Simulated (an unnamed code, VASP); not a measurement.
**Zn5Ga in VASP and in the unnamed code**

The input INCAR:

```
SYSTEM = Zn5Ga
PREC     = Accurate       ! precision mode
ENCUT    = 520            ! plane-wave cutoff, eV
EDIFF    = 1E-6           ! SCF threshold, eV
ISMEAR   = -1             ! smearing method
SIGMA    = 0.1            ! smearing width, eV
LREAL    = .False.        ! projectors in reciprocal space
LASPH    = .True.         ! aspherical terms in the spheres
NELM     = 60             ! most SCF steps
ALGO     = Normal         ! electronic algorithm
ISIF     = 2              ! what is computed and relaxed
LWAVE    = .False.        ! write WAVECAR
LCHARG   = .True.         ! write CHGCAR
LDIPOL   = .True.       
IDIPOL   = 3            
DIPOL    = 0.5 0.5 0.500
GGA      = PE             ! functional
LELF     = .True.         ! ELF
LVHAR    = .True.       
LVACPOTAV= .True.       
NBANDS   = 46             ! bands
```

The input KPOINTS:

```
regular mesh
0
Gamma
  14 7 1
  0 0 0
```

File POSCAR:

```
Zn5Ga
1.0
    2.6358129023      0.0000000000      0.0000000000
    0.0000000000      5.0929172529      0.0000000000
    0.0000000000      0.0000000000     21.3263000000
Ga Zn
1 5
Direct
    0.7500000000      0.7500000000      0.3861879559
    0.2500000000      0.2500000000      0.3858825422
    0.2500000000      0.7500000000      0.5001522250
    0.7500000000      0.2500000000      0.4998477720
    0.7500000000      0.7500000000      0.6141174587
    0.2500000000      0.2500000000      0.6138120462
```

Input for the unnamed code:

```yaml
crystal:
  lattice:
    - [2.6358129023, 0.0, 0.0]
    - [0.0, 5.0929172529, 0.0]
    - [0.0, 0.0, 21.3263]
  atoms:
    - { symbol: Ga, position: [0.75, 0.75, 0.3861879559] }
    - { symbol: Zn, position: [0.25, 0.25, 0.3858825422] }
    - { symbol: Zn, position: [0.25, 0.75, 0.500152225] }
    - { symbol: Zn, position: [0.75, 0.25, 0.499847772] }
    - { symbol: Zn, position: [0.75, 0.75, 0.6141174587] }
    - { symbol: Zn, position: [0.25, 0.25, 0.6138120462] }
kpoints:
  mp_grid: { grid: [14, 7, 1] }
scf:
  occupations: { method: fermi_dirac, width: 0.1 }
hamiltonian:
  xc: pbe
  pseudopotentials: { kind: all_electron, lapw: { basis_error: 0.001 } }
output:
  forces: true
  stress: true
  eigenvalues: true
efield:
  axis: 3
  amplitude: 0
  dipole_correction: true
```

Alike in both runs: task single point; functional PBE; k mesh 14 × 7 × 1; occupations fermi-dirac, width 0.1 eV; no spin polarisation.

|  | VASP | unnamed code |
| --- | --- | --- |
| version | VASP 6.6.1 | unnamed code |
| potentials or method | VASP PAW PBE potentials, release 64 (Ga_d, Zn), cutoff 520 eV | all-electron LAPW, scalar-relativistic |

|  | VASP | unnamed code | unnamed code less VASP |
| --- | --- | --- | --- |
| rms of the force components (eV/Å) | 0.059 | 0.058 | -0.0018 |

Atom by atom the forces differ by 0.005 eV/Å (rms over components). The unnamed code ran all-electron here, and VASP with PAW potentials.

Run times:

- unnamed code: 179 s of wall time on 2 threads of an Arm Neoverse V2, started by `dft run input.yaml --threads 2 --pin off --max-ram 4096MiB --backend cpu --events-out ev --progress --plain --runs-dir out`.

Each run was timed once on a shared host, so it is rough. A run may also have computed things that aren't shown. The unnamed code was a development build. These times show the scale of the cost.
